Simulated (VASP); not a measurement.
Wanted: the native input for a VASP 6.6.1 run.

* Task: single point
* Functional: r2SCAN
* Potentials or basis: VASP PAW PBE potentials, release 64 (Sb_d_GW, N, Br)
* Cutoff: 770 eV
* k mesh: 3 × 3 × 4
* Occupations: fermi-dirac, width 0.1 eV
* Spin: no spin polarisation
* Dipole correction: no
* Further INCAR settings: ALGO = Normal; EDIFF = 1e-06; NBANDS = 28

SbBr2N2:

```
Sb N Br
1.0
     4.18345    4.18345    0.00000
     4.18345   -4.18345    0.00000
     0.00000    0.00000   -4.18345
Sb N Br
1 2 2
Direct
  0.00000 0.00000 0.00000
  0.25000 0.75000 0.00000
  0.75000 0.25000 0.00000
  0.25000 0.25000 0.50000
  0.75000 0.75000 0.50000
```

These files were run (other wordings do the same):

POSCAR

```
SbBr2N2
1.0
    4.1834510000      4.1834510000      0.0000000000
    4.1834510000     -4.1834510000      0.0000000000
    0.0000000000      0.0000000000     -4.1834510000
Sb N Br
1 2 2
Direct
    0.0000000000      0.0000000000      0.0000000000
    0.2500000000      0.7500000000      0.0000000000
    0.7500000000      0.2500000000      0.0000000000
    0.2500000000      0.2500000000      0.5000000000
    0.7500000000      0.7500000000      0.5000000000
```

INCAR.step1

```
ALGO = Normal
EDIFF = 1E-5
ENCUT = 770
GGA = PE
GGA_COMPAT = F
ISMEAR = -1
LASPH = T
LCHARG = F
LREAL = F
LWAVE = T
NBANDS = 28
NELM = 120
PREC = Accurate
SIGMA = 0.1
```

INCAR.step2

```
ALGO = Normal
EDIFF = 1E-6
ENCUT = 770
GGA_COMPAT = F
ISIF = 2
ISMEAR = -1
ISTART = 1
LASPH = T
LCHARG = T
LELF = T
LMIXTAU = T
LREAL = F
LVHAR = T
LWAVE = F
METAGGA = R2SCAN
NBANDS = 28
NELM = 120
PREC = Accurate
SIGMA = 0.1
```

KPOINTS

```
k-points
0
Gamma
  3 3 4
```

Potentials or basis: VASP PAW PBE potentials, release 64 (Sb_d_GW, N, Br).

The run is started by

```sh
$ cat potpaw_PBE.64/Sb_d_GW/POTCAR potpaw_PBE.64/N/POTCAR potpaw_PBE.64/Br/POTCAR > POTCAR
$ cp INCAR.step1 INCAR
$ mpirun -np 1 vasp_std > vasp.out
$ cp INCAR.step2 INCAR
$ mpirun -np 1 vasp_std > vasp.out
```

Results of the run:

* Pressure: -6.8 GPa
* Largest force: 1.996 eV/Å
* Band gap on the k mesh: zero (an odd number of electrons rules out a gap without spin polarisation)

Caveat: the k points lie up to 0.38 Å⁻¹ apart, too coarse for converged energies and pressures of a metal; the PAW data sets were made with another functional, which shifts forces and pressure a little; spin-orbit coupling is left out, which moves the levels of the heavy elements; an odd number of electrons without spin polarisation forces a metal; a magnetic or distorted state may lie lower.

It took 3.9 min on 1 thread of Intel(R) Xeon(R) 6975P-C (Granite Rapids), with other jobs on the host, peak memory 0.43 GiB.
